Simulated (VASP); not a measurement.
Input of a VASP 6.6.1 run:

File INCAR:

```
SYSTEM = NdBi2S3
  PREC = Accurate
  ENCUT = 500
  EDIFF = 1E-7
  ISMEAR = 0
  SIGMA = 0.1
  LREAL = .False.
  LASPH = .True.
  NELM = 200
  ALGO = Normal
  ISIF = 3
  LWAVE = .False.
  LCHARG = .False.
  GGA = PE
  IBRION = 2
  NSW = 100
  EDIFFG = -0.01
  GGA_COMPAT = .False.
  NELMIN = 4
  LMAXMIX = 6
```

The input KPOINTS:

```
regular mesh
0
Gamma
  6 6 6
  0 0 0
```

Contents of POSCAR:

```
NdBi2S3
1.0
    4.9202683099      0.0000000000      0.0000000000
   -2.4601341549      4.2610773498      0.0000000000
    0.0000000000      0.0000000000      6.7694207732
Nd Bi S
1 2 3
Direct
    0.0000000000      0.0000000000      0.0000000000
    0.3333333333      0.6666666667      0.3710686617
    0.6666666667      0.3333333333      0.6289313383
    0.3333333333      0.6666666667      0.8498488169
    0.6666666667      0.3333333333      0.1501511831
    0.0000000000      0.0000000000      0.5000000000
```

Potentials or basis: VASP PAW PBE potentials, release 64 (Nd_3, Bi_d, S), 4f in core.

Run with:

```sh
$ cat potpaw_PBE.64/Nd_3/POTCAR potpaw_PBE.64/Bi_d/POTCAR potpaw_PBE.64/S/POTCAR > POTCAR
$ mpirun -np 1 vasp_std > vasp.out
```

(1) Predict the band gap on the k mesh.

(2) What does it give for the relaxed volume?

(3) Estimate the relaxed cell.

## Answers

(1) zero (an odd number of electrons rules out a gap without spin polarisation).

(2) 26.92 Å³/atom.

(3) a = 4.513 Å, b = 4.513 Å, c = 9.159 Å, α = 90.00°, β = 90.00°, γ = 120.00°.

Caveat: a cell axis changed by over 15 % at a fixed basis, so the end point is rough; spin-orbit coupling is left out, which moves the levels of the heavy elements; the 4f electrons are frozen in the core, so they carry no moment and show no levels; an odd number of electrons without spin polarisation forces a metal; a magnetic or distorted state may lie lower; the run has no spin polarisation.

The PBE cell relaxation behind this (6 atoms in its input) needed 30 min of wall time on one MPI rank of Intel Xeon 6975P-C (Granite Rapids). The host was shared with other jobs.
